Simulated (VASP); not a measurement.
# Sr: single point with PBEsol

Sr:

```
CELL_PARAMETERS angstrom
0.00000 2.93900 2.93900
2.93900 0.00000 2.93900
2.93900 2.93900 0.00000
ATOMIC_POSITIONS crystal
Sr 0.00000 0.00000 0.00000
```

| Quantity | Value |
| --- | --- |
| Program | VASP 6.6.1 |
| Task | single point |
| Functional | PBEsol |
| Potentials or basis | VASP PAW PBE potentials, release 64 (Sr_sv) |
| Cutoff | 520 eV |
| k mesh | 11 × 11 × 11 |
| Occupations | fermi-dirac, width 0.05 eV |
| Spin | no spin polarisation |
| Dipole correction | no |
| Further INCAR settings | ALGO = Normal; EDIFF = 1e-06; NBANDS = 11 |

```yaml
Pressure: 0.3 GPa
```

Levels at points of the mesh, in eV from the Fermi level:
| k point | band 2 | band 3 | band 4 | band 5 | band 6 | band 7 | band 8 | band 9 |
| --- | --- | --- | --- | --- | --- | --- | --- | --- |
| (0.00, 0.00, 0.00) | -18.29 | -18.29 | -18.29 | -3.80 | 2.40 | 2.40 | 2.40 | 4.00 |

Wall time 28 s on 1 thread of Oxide Virtual Turin-like Processor, on a shared host, peak memory 0.15 GiB.

Caveat: the PAW data sets were made with another functional, which shifts forces and pressure a little.
